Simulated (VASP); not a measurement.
Write the native input for VASP 6.6.1 that does the following.

```
Task                   : single point
Functional             : PBE
Potentials or basis    : VASP PAW PBE potentials, release 64 (Ra_sv, Se)
Cutoff                 : 500 eV
k mesh                 : 4 × 4 × 4
Occupations            : gaussian, width 0.05 eV
Spin                   : no spin polarisation
Dipole correction      : no
Further INCAR settings : ALGO = Normal; EDIFF = 1e-06; NBANDS = 15
```

The structure of RaSe lies in POSCAR:

```
RaSe
1.0
    4.8977953428      0.0000000000      0.0000000000
   -2.4488976714      4.2416151893      0.0000000000
    0.0000000000      0.0000000000      4.7800055976
Ra Se
1 1
Direct
    0.0000000000      0.0000000000      0.0000000000
    0.6666666667      0.3333333333      0.5000000000
```

These files were run (other wordings do the same):

INCAR

```
SYSTEM = RaSe
PREC     = Accurate       ! precision mode
ENCUT    = 500            ! plane-wave cutoff, eV
EDIFF    = 1E-6           ! SCF threshold, eV
ISMEAR   = 0              ! smearing method
SIGMA    = 0.05           ! smearing width, eV
LREAL    = .FALSE.        ! projectors in reciprocal space
LASPH    = .TRUE.         ! aspherical terms in the spheres
NELM     = 120            ! most SCF steps
ALGO     = Normal         ! electronic algorithm
ISIF     = 2              ! what is computed and relaxed
LWAVE    = .FALSE.        ! write WAVECAR
LCHARG   = .TRUE.         ! write CHGCAR
GGA      = PE             ! functional
LELF     = .TRUE.         ! ELF
LVHAR    = .TRUE.       
NBANDS   = 15             ! bands
GGA_COMPAT= .FALSE.
```

KPOINTS

```
Automatic mesh
0
G
  4 4 4
  0 0 0
```

Potentials or basis: VASP PAW PBE potentials, release 64 (Ra_sv, Se).

Command:

```sh
$ cat potpaw_PBE.64/Ra_sv/POTCAR potpaw_PBE.64/Se/POTCAR > POTCAR
$ mpirun -np 1 vasp_std > vasp.out
```

Results of the run:

| Property | Result |
| --- | --- |
| Pressure | -4.4 GPa |
| Band gap on the k mesh | 1.26 eV |

Caveat: the cell stands under tension; spin-orbit coupling is left out, which moves the levels of the heavy elements.

Wall time 30 s on 1 thread of Intel Xeon 8259CL (shared host), peak memory 0.22 GiB.
